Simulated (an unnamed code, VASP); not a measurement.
# HfTe2H in VASP and in the unnamed code

Contents of INCAR:

```
  PREC = Accurate
  ENCUT = 400
  EDIFF = 1E-6
  ISMEAR = 0
  SIGMA = 0.1
  LREAL = F
  LASPH = T
  NELM = 200
  ALGO = Normal
  ISIF = 2
  LWAVE = F
  LCHARG = F
  ISPIN = 2
  MAGMOM = 0 0 0 1
  LORBIT = 11
  LMAXMIX = 4
  LDIPOL = T
  IDIPOL = 3
  DIPOL = 0.5 0.5 0.329
  GGA = PE
  IVDW = 12
  NBANDS = 24
  GGA_COMPAT = F
  NELMDL = -8
```

The input KPOINTS:

```
regular mesh
0
Gamma
  9 9 1
```

The input POSCAR:

```
HfTe2H
1.0
    3.9048266016      0.0000000000      0.0000000000
   -1.9524133008      3.3816790344      0.0000000000
    0.0000000000      0.0000000000     20.8899903394
Hf Te H
1 2 1
Direct
    0.0000000000      0.0000000000      0.2774053542
    0.3333333333      0.6666666667      0.3633314432
    0.6666666667      0.3333333333      0.1914792652
    0.5000000000      1.3333333333      0.4830059840
```

Input for the unnamed code:

```yaml
crystal:
  lattice:
    - [3.9048266016, 0.0, 0.0]
    - [-1.9524133008, 3.3816790344, 0.0]
    - [0.0, 0.0, 20.8899903394]
  atoms:
    - { symbol: Hf, position: [0.0, 0.0, 0.2774053542] }
    - { symbol: Te, position: [0.3333333333, 0.6666666667, 0.3633314432] }
    - { symbol: Te, position: [0.6666666667, 0.3333333333, 0.1914792652] }
    - { symbol: H, position: [0.5, 1.3333333333, 0.483005984], spin: 1.0 }
basis:
  ecutwfc: 420
kpoints:
  mp_grid: { grid: [9, 9, 1] }
hamiltonian:
  xc: pbe
  pseudopotentials: { kind: paw, paw: { folder: soft_1 } }
  dispersion: d3bj
scf:
  occupations: { method: gaussian, width: 0.1 }
output:
  forces: true
  eigenvalues: true
  populations: true
magnetization:
  spin_polarized: true
efield:
  axis: 3
  dipole_correction: true
  ramp_width: 0.04
```

Alike in both runs: task single point; functional PBE; dispersion D3(BJ); k mesh 9 × 9 × 1; occupations gaussian, width 0.1 eV; collinear spin.

|  | VASP | unnamed code |
| --- | --- | --- |
| version | VASP 6.6.1 | unnamed code |
| potentials or method | VASP PAW PBE potentials, release 64 (Hf_pv, Te, H), cutoff 400 eV | scalar-relativistic, plane waves, PAW |
| valence electrons in the cell | 23 | 59 |

The unnamed code gave:

| Property | Result |
| --- | --- |
| gap on the k mesh at the Fermi level (eV) | none |
| rms of the force components (eV/Å) | 0.031 |
| net moment per atom (μB) | 0.25 |
| size of the moment on the site where the two differ most (μB) | 0.83 |

Q: What did VASP give for the same quantities?

A: gap on the k mesh at the Fermi level (eV): none; rms of the force components (eV/Å): 0.031; net moment per atom (μB): 0.25; size of the moment on the site where the two differ most (μB): 0.37.

Site moments also hang on the region over which each program counts them. Atom by atom the forces differ by 0.010 eV/Å (rms over components). A gap of «none» marks a metal or a gap that the smearing closes. VASP's potentials hold 23 valence electrons a cell and the unnamed code's 59, so a difference there can come from the potentials and not from the codes.

Neither program's run includes spin-orbit coupling.

Cost of the runs:

|  | VASP | unnamed code |
| --- | --- | --- |
| wall time | not given | 195 s |
| run on | 1 core | 1 thread |
| processor | AMD EPYC 9R45 (Zen 5) | Arm Neoverse N1 |
| launch command | `mpirun -np 1 vasp_std > vasp.out` | `dft run input.yaml --threads 1 --pin off --max-ram 3072MiB --backend cpu --events-out ev --progress --plain --runs-dir out` |

Each time is that of a single run on a host shared with other jobs, which can slow it. A run may also have computed things that aren't shown. The unnamed code was a development build.
